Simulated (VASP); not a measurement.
BaTiO3:

```
CELL_PARAMETERS angstrom
2.82737 1.63238 2.31839
-2.82737 1.63238 2.31839
0.00000 -3.26476 2.31839
ATOMIC_POSITIONS crystal
Ba 0.00000 0.00000 0.00000
Ti 0.48450 0.48450 0.48450
O 0.50860 0.50860 0.01750
O 0.01750 0.50860 0.50860
O 0.50860 0.01750 0.50860
```

Base run:

- Program: VASP 6.6.1
- Functional: r2SCAN
- Potentials or basis: VASP PAW PBE potentials, release 64 (Ba_sv, Ti_sv, O)
- Cutoff: 520 eV
- k mesh: 6 × 6 × 6
- Occupations: gaussian, width 0.01 eV
- Spin: no spin polarisation
- Hubbard terms: Ti d U = 3.0 eV

Its results: band gap on the k mesh 3.12 eV (least direct gap 3.54 eV); pressure 6.6 GPa; largest force 1.093 eV/Å.

**Question.** The run is repeated on the same cell with these changes: hubbard terms from Ti d U = 3.0 eV to Ti d U = 7.0 eV; further incar settings from ALGO = Normal; EDIFF = 1e-06; NBANDS = 28 to ALGO = Normal; EDIFF = 1e-07; NBANDS = 28. What comes out?

**Answer.** Band gap on the k mesh 3.66 eV (least direct gap 4.08 eV); pressure 10.4 GPa; largest force 2.221 eV/Å.

Caveats: the cell stands under pressure; the PAW data sets were made with another functional, which shifts forces and pressure a little; spin-orbit coupling is left out, which moves the levels of the heavy elements.

A k mesh can miss the band edges.

Of two timed runs behind this (r2SCAN+U single point; inputs of 5 atoms), the shorter took 94 s of wall time and the longer 97 s, on one MPI rank of Intel Xeon 6975P-C (Granite Rapids). Launch command: `mpirun -np 1 vasp_std > vasp.out`. The hosts were shared, so the times are rough.
